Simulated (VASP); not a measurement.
# LuTiF3 (R-3m) in VASP: single point with PBE

Aim: the single point of LuTiF3 with PBE.

Everything below comes from runs of VASP 6.6.1. Logs are shortened: lines on timing, memory, paths and dates and some standing lists are left out, and cuts for length are marked.

## (1) The cell of the first run

It takes space group R-3m (No. 166, trigonal). The conventional cell has a = 4.840 Å, b = 4.840 Å, c = 10.431 Å, α = 90.00°, β = 90.00°, γ = 120.00°. Lu (site symmetry -3m) has 6 F at 2.42 Å and 6 Ti at 3.29 Å within 3.3 Å. Within 2.9 Å of Ti (site symmetry -3m) lie 6 F at 2.23 Å. F (site symmetry 2/m) has 2 Ti at 2.23 Å and 4 F at 2.42 Å and 2 Lu at 2.42 Å within 2.9 Å.

The cell was generated, and may not be a known phase.

## (2) Single point, PBE, collinear spin

The input, INCAR:

```
SYSTEM = LuTiF3
PREC = Accurate
ENCUT = 520
EDIFF = 1E-6
ISMEAR = 0
SIGMA = 0.1
LREAL = .False.
LASPH = .True.
NELM = 150
ALGO = Normal
ISIF = 2
LWAVE = .False.
LCHARG = .True.
ISPIN = 2
MAGMOM = 0 1 0 0 0
LORBIT = 11
LMAXMIX = 4
GGA = PE
LELF = .True.
LVHAR = .True.
NBANDS = 41
```

The input, KPOINTS:

```
regular mesh
0
Gamma
  6 6 6
  0 0 0
```

The input, POSCAR:

```
LuTiF3
1.0
    2.4199970309      1.3971859372      3.4769459272
   -2.4199970309      1.3971859372      3.4769459272
    0.0000000000     -2.7943718744      3.4769459272
Lu Ti F
1 1 3
Direct
    0.5000000000      0.5000000000      0.5000000000
    0.0000000000      0.0000000000      0.0000000000
    0.0000000000      0.0000000000      0.5000000000
    0.5000000000      0.0000000000      0.0000000000
    0.0000000000      0.5000000000      0.0000000000
```

Potentials or basis: VASP PAW PBE potentials, release 64 (Lu, Ti_sv, F).

On the command line:

```bash
$ cat potpaw_PBE.64/Lu/POTCAR potpaw_PBE.64/Ti_sv/POTCAR potpaw_PBE.64/F/POTCAR > POTCAR
$ mpirun -np 1 vasp_std > vasp.out
```

OUTCAR:

```text
SYSTEM = LuTiF3
   PREC = Accurate
   ENCUT = 520
   EDIFF = 1E-6
   ISMEAR = 0
   LREAL = .False.
   LASPH = .True.
   NELM = 150
   ISIF = 2
   ISPIN = 2
   LORBIT = 11
   GGA = PE

 ion  position               nearest neighbor table
   1  0.500  0.500  0.500-   4 2.42   5 2.42   4 2.42   5 2.42   3 2.42   3 2.42   2 3.29   2 3.29
                             2 3.29   2 3.29   2 3.29   2 3.29
   2  0.000  0.000  0.000-   3 2.23   3 2.23   5 2.23   4 2.23   5 2.23   4 2.23   1 3.29   1 3.29
                             1 3.29   1 3.29   1 3.29   1 3.29
   3  0.000  0.000  0.500-   2 2.23   2 2.23   1 2.42   1 2.42
   4  0.500  0.000  0.000-   2 2.23   2 2.23   1 2.42   1 2.42
   5  0.000  0.500  0.000-   2 2.23   2 2.23   1 2.42   1 2.42

  LATTYP: Found a trigonal (rhomboedric) cell.
 ALAT       =     4.4606801223
 COS(alpha) =     0.4113495231

  Lattice vectors:

 A1 = (   2.4199970309,   1.3971859372,   3.4769459272)
 A2 = (  -2.4199970309,   1.3971859372,   3.4769459272)
 A3 = (   0.0000000000,  -2.7943718744,   3.4769459272)

Analysis of symmetry for initial positions (statically):
=====================================================================
 Subroutine PRICEL returns:
 Original cell was already a primitive cell.

 Routine SETGRP: Setting up the symmetry group for a
 trigonal (rhombohedral) supercell.

 Subroutine GETGRP returns: Found 12 space group operations
 (whereof 12 operations were pure point group operations)
 out of a pool of 12 trial point group operations.

The static configuration has the point symmetry D_3d.

Analysis of symmetry for dynamics (positions and initial velocities):
=====================================================================
 Subroutine PRICEL returns:
 Original cell was already a primitive cell.

 Routine SETGRP: Setting up the symmetry group for a
 trigonal (rhombohedral) supercell.

 Subroutine GETGRP returns: Found 12 space group operations
 (whereof 12 operations were pure point group operations)
 out of a pool of 12 trial point group operations.

The dynamic configuration has the point symmetry D_3d.

Analysis of structural, dynamic, and magnetic symmetry:
=====================================================================
 Subroutine PRICEL returns:
 Original cell was already a primitive cell.

 Routine SETGRP: Setting up the symmetry group for a
 trigonal (rhombohedral) supercell.

 Subroutine GETGRP returns: Found 12 space group operations
 (whereof 12 operations were pure point group operations)
 out of a pool of 12 trial point group operations.

The overall configuration has the point symmetry D_3d.

 Subroutine INISYM returns: Found 12 space group operations
 (whereof 12 operations are pure point group operations),
 and found     1 'primitive' translations

----------------------------------------------------------------------------------------

                                     Primitive cell

  volume of cell :      70.5372

  direct lattice vectors                    reciprocal lattice vectors
     2.419997031  1.397185937  3.476945927     0.206611824  0.119287392  0.095869576
    -2.419997031  1.397185937  3.476945927    -0.206611824  0.119287392  0.095869576
     0.000000000 -2.794371874  3.476945927     0.000000000 -0.238574784  0.095869576

  length of vectors
     4.460680122  4.460680122  4.460680122     0.257116517  0.257116517  0.257116517

  position of ions in fractional coordinates (direct lattice)
     0.500000000  0.500000000  0.500000000
     0.000000000  0.000000000  0.000000000
     0.000000000  0.000000000  0.500000000
     0.500000000  1.000000000  0.000000000
     1.000000000  0.500000000  0.000000000

  ion indices of the primitive-cell ions
   primitive index   ion index
                 1           1
                 2           2
                 3           3
                 4           4
                 5           5

----------------------------------------------------------------------------------------

 KPOINTS: regular mesh

Automatic generation of k-mesh.
 Grid dimensions read from file:
 generate k-points for:    6    6    6

 Generating k-lattice:

  Cartesian coordinates                     Fractional coordinates (reciprocal lattice)
     0.034435304  0.019881232  0.015978263     0.166666667 -0.000000000  0.000000000
    -0.034435304  0.019881232  0.015978263    -0.000000000  0.166666667  0.000000000
     0.000000000 -0.039762464  0.015978263     0.000000000  0.000000000  0.166666667

  Length of vectors
     0.042852753  0.042852753  0.042852753

  Shift w.r.t. Gamma in fractional coordinates (k-lattice)
     0.000000000  0.000000000  0.000000000

 Subroutine IBZKPT returns following result:
 ===========================================

 Found     32 irreducible k-points:

 Following reciprocal coordinates:
            Coordinates               Weight
  0.000000  0.000000  0.000000      1.000000
  0.166667  0.000000  0.000000      6.000000
  0.333333  0.000000  0.000000      6.000000
  0.500000  0.000000 -0.000000      3.000000
  0.166667  0.166667  0.000000      6.000000
  0.333333  0.166667  0.000000     12.000000
[... 16 lines left out ...]
  0.500000  0.500000  0.166667      6.000000
 -0.333333  0.500000  0.166667     12.000000
 [... further k-points ...]
   k-points           NKPTS =     32   k-points in BZ     NKDIM =     32   number of bands    NBANDS=     41
   number of dos      NEDOS =    301   number of ions     NIONS =      5
   total plane-waves  NPLWV =  46656
   dimension x,y,z NGX =    36 NGY =   36 NGZ =   36
   dimension x,y,z NGXF=    72 NGYF=   72 NGZF=   72
   ions per type =               1   1   3
   NGX,Y,Z   is equivalent  to a cutoff of  13.42, 13.42, 13.42 a.u.
   NGXF,Y,Z  is equivalent  to a cutoff of  26.83, 26.83, 26.83 a.u.
 SYSTEM =  LuTiF3
   PREC   = accura    normal or accurate (medium, high low for compatibility)
   ISTART =      0    job   : 0-new  1-cont  2-samecut
   ICHARG =      2    charge: 1-file 2-atom 10-const
   ISPIN  =      2    spin polarized calculation?
   LNONCOLLINEAR =      F non collinear calculations
   LSORBIT =      F    spin-orbit coupling
   LASPH  =      T    aspherical Exc in radial PAW
   ENCUT  =  520.0 eV  38.22 Ry    6.18 a.u.   8.29  8.29  8.29*2*pi/ulx,y,z
   NELM   =    150;   NELMIN=  2; NELMDL= -5     # of ELM steps
   EDIFF  = 0.1E-05   stopping-criterion for ELM
   LREAL  =      F    real-space projection
   EDIFFG = 0.1E-04   stopping-criterion for IOM
   NSW    =      0    number of steps for IOM
   IBRION =     -1    ionic relax: 0-MD 1-quasi-New 2-CG
   NFREE  =      0    steps in history (QN), initial steepest desc. (CG)
   ISIF   =      2    stress and relaxation
   ISYM   =      2    0-nonsym 1-usesym 2-fastsym
   POTIM  = 0.5000    time-step for ionic-motion
   TEBEG  =    0.0;   TEEND  =   0.0 temperature during run
   PSTRESS=    0.0 pullay stress
   NELECT =      58.0000    total number of electrons
   NUPDOWN=      -1.0000    fix difference up-down
   EMIN   =  10.00;   EMAX   =-10.00  energy-range for DOS
   EFERMI =   0.00;   METHOD = LEGACY
   ISMEAR =     0;   SIGMA  =   0.10  broadening in eV -4-tet -1-fermi 0-gaus
   EFERMI_NEDOS =   21; number of points for ismear=-14 and -15
   IALGO  =     38    algorithm
   IMIX   =      4    mixing-type and parameters
     AMIX     =   0.40;   BMIX     =  1.00
     AMIX_MAG =   1.60;   BMIX_MAG =  1.00
  volume/ion in A,a.u.               =      14.11        95.20
  Fermi-wavevector in a.u.,A,eV,Ry     =   1.533715  2.898302 32.004749  2.352283
  Thomas-Fermi vector in A             =   2.640744
   LORBIT       =     11    0 simple, 1 ext, 2 COOP (PROOUT), +10 PAW based schemes
   GGA     = PE    functional components
   LHFCALC =     F    Hartree Fock is set to
   AEXX    =    0.0000 exact exchange contribution
   IVDW    =     0    specifies the selected vdW correction
   LEPSILON=     F    determine dielectric tensor
   LRPA    =     F    only Hartree local field effects (RPA)
 spin polarized calculation
 Gauss-broadening in eV      SIGMA  =   0.10
  energy-cutoff  :      520.00
  volume of cell :       70.54
 maximum number of plane-waves:      1920
 NGX is ok and might be reduce to    36

 number of electron      58.0000011 magnetization       2.0672135

 Free energy of the ion-electron system (eV)
  ---------------------------------------------------
  ext. energy  EPLUGINS =         0.00000000
  ---------------------------------------------------
  free energy    TOTEN  =       -29.30794810 eV

  energy without entropy =      -29.30135015  energy(sigma->0) =      -29.30464913

 E-fermi :   5.2342     XC(G=0): -10.8135

 val. band max:        5.1881715337   @ k =  -0.3333   0.3333   0.1667
 cond. band min:       5.2392629654   @ k =  -0.1667   0.1667   0.0000
 fundamental gap:      0.0510914317
 Fermi energy:         5.2341745303

 spin component 1

 k-point     1 :       0.0000    0.0000    0.0000
  band No.  band energies     occupation
      1     -52.8560      1.00000
      2     -52.4577      1.00000
      3     -29.3132      1.00000
      4     -29.1097      1.00000
      5     -29.1097      1.00000
      6     -23.2072      1.00000
[... 33 lines left out ...]
     40      12.6075      0.00000
     41      13.0798      0.00000

 k-point     2 :       0.1667    0.0000    0.0000
  band No.  band energies     occupation
      1     -52.8557      1.00000
      2     -52.4579      1.00000
      3     -29.3187      1.00000
      4     -29.1133      1.00000
      5     -29.1094      1.00000
      6     -23.2987      1.00000
[... 957 lines left out ...]
     40      10.8938      0.00000
     41      13.3361      0.00000

 k-point    24 :      -0.3333    0.5000    0.1667
  band No.  band energies     occupation
      1     -52.8543      1.00000
      2     -52.4582      1.00000
      3     -29.3609      1.00000
      4     -29.1290      1.00000
      5     -29.1202      1.00000
      6     -23.4501      1.00000
[... 33 lines left out ...]
     40      11.4780      0.00000
     41      12.6945      0.00000

 [... further k-points ...]

 spin component 2

 k-point     1 :       0.0000    0.0000    0.0000
  band No.  band energies     occupation
      1     -52.4236      1.00000
      2     -51.4735      1.00000
      3     -28.2484      1.00000
      4     -27.5692      1.00000
      5     -27.5692      1.00000
      6     -23.1574      1.00000
[... 33 lines left out ...]
     40      13.7101      0.00000
     41      13.7101      0.00000

 k-point     2 :       0.1667    0.0000    0.0000
  band No.  band energies     occupation
      1     -52.4234      1.00000
      2     -51.4735      1.00000
      3     -28.2554      1.00000
      4     -27.5744      1.00000
      5     -27.5688      1.00000
      6     -23.2497      1.00000
[... 957 lines left out ...]
     40      11.4968      0.00000
     41      13.9370      0.00000

 k-point    24 :      -0.3333    0.5000    0.1667
  band No.  band energies     occupation
      1     -52.4225      1.00000
      2     -51.4731      1.00000
      3     -28.3093      1.00000
      4     -27.5971      1.00000
      5     -27.5848      1.00000
      6     -23.3968      1.00000
[... 33 lines left out ...]
     40      11.9063      0.00000
     41      13.2742      0.00000

 [... further k-points ...]

------------------------ aborting loop because EDIFF is reached ----------------------------------------

  FORCE on cell =-STRESS in cart. coord.  units (eV):
  Direction    XX          YY          ZZ          XY          YZ          ZX
  --------------------------------------------------------------------------------------
  -------------------------------------------------------------------------------------
  Total        0.0798210      0.0798210      0.0902378      0.0000000      0.0000000     -0.0000000
  in kB        1.8130492      1.8130492      2.0496549      0.0000000      0.0000000     -0.0000000
  external PRESSURE =       1.8919178 kB  Pullay stress =       0.0000000 kB

 VOLUME and BASIS-vectors are now :
 -----------------------------------------------------------------------------
  energy-cutoff  :      520.00
  volume of cell :       70.54
      direct lattice vectors                 reciprocal lattice vectors
     2.419997031  1.397185937  3.476945927     0.206611824  0.119287392  0.095869576
    -2.419997031  1.397185937  3.476945927    -0.206611824  0.119287392  0.095869576
     0.000000000 -2.794371874  3.476945927     0.000000000 -0.238574784  0.095869576

 POSITION                                       TOTAL-FORCE (eV/Angst)
 -----------------------------------------------------------------------------------
      0.00000      0.00000      5.21542         0.000000     -0.000000     -0.000000
      0.00000      0.00000      0.00000        -0.000000      0.000000      0.000000
      0.00000     -1.39719      1.73847         0.000000      0.000000     -0.000000
      1.21000      0.69859      1.73847        -0.000000      0.000000      0.000000
     -1.21000      0.69859      1.73847         0.000000      0.000000      0.000000
 -----------------------------------------------------------------------------------
    total drift:                               -0.000000     -0.000000      0.000000

  FREE ENERGIE OF THE ION-ELECTRON SYSTEM (eV)
  ---------------------------------------------------
  free  energy   TOTEN  =       -29.3079480974 eV

  energy  without entropy=      -29.3013501546  energy(sigma->0) =      -29.30464913

 total charge

# of ion       s       p       d       f       tot
--------------------------------------------------
    1        2.268   6.025   0.693  14.037  23.022
    2        2.127   6.035   1.996   0.000  10.158
    3        1.740   4.369   0.000   0.000   6.110
    4        1.740   4.369   0.000   0.000   6.110
    5        1.740   4.369   0.000   0.000   6.110
--------------------------------------------------
tot          9.616  25.168   2.688  14.037  51.508

 magnetization (x)

# of ion       s       p       d       f       tot
--------------------------------------------------
    1       -0.019   0.015   0.090   0.006   0.093
    2        0.030   0.007   1.431   0.000   1.468
    3        0.000   0.011   0.000   0.000   0.011
    4        0.000   0.011   0.000   0.000   0.011
    5        0.000   0.011   0.000   0.000   0.011
--------------------------------------------------
tot          0.011   0.054   1.522   0.006   1.593
```

Run time: 4.2 min. Hardware: 1 thread of Intel Xeon 8481C, shared host; peak memory 0.34 GiB.

What came out:

```
Free energy                                           : -29.3079 eV
Pressure                                              : 0.2 GPa
Net moment                                            : 2.07 μB per cell
Site moments                                          : Lu +0.09; Ti +1.47; F +0.01 μB
Valence electrons inside the program's atomic spheres : Lu 23.02; Ti 10.16; F 6.11
```

Levels at points of the mesh, in eV from the Fermi level:
Spin up:
```
           k point  band 26  band 27  band 28  band 29  band 30  band 31  band 32  band 33  band 34  band 35
(0.00, 0.00, 0.00)    -5.18    -5.18    -3.37    -1.72    -1.72     0.65     0.65     0.78     2.39     2.39
(0.50, 0.00, 0.00)    -6.06    -5.36    -1.17    -0.77    -0.20    -0.12     0.75     0.91     1.21     2.72
(0.50, 0.50, 0.00)    -6.07    -5.36    -1.01    -0.67    -0.41     1.08     1.60     2.05     2.33     2.99
(0.50, 0.50, 0.50)    -5.18    -5.18    -0.49    -0.07    -0.07     1.20     1.20     2.05     2.34     2.34
```
Spin down:
```
           k point  band 26  band 27  band 28  band 29  band 30  band 31
(0.00, 0.00, 0.00)    -5.15    -5.15    -2.74    -0.55    -0.55     1.32
(0.50, 0.00, 0.00)    -6.05    -5.33    -0.50     0.16     1.11     1.45
(0.50, 0.50, 0.00)    -6.06    -5.33    -0.17     0.80     0.93     1.86
(0.50, 0.50, 0.50)    -5.15    -5.15     0.59     1.68     1.68     1.71
```

Caveat: spin-orbit coupling is left out, which moves the levels of the heavy elements; semilocal functionals often make such compounds metallic where correlation or magnetic order opens a gap, which also shifts bond lengths.
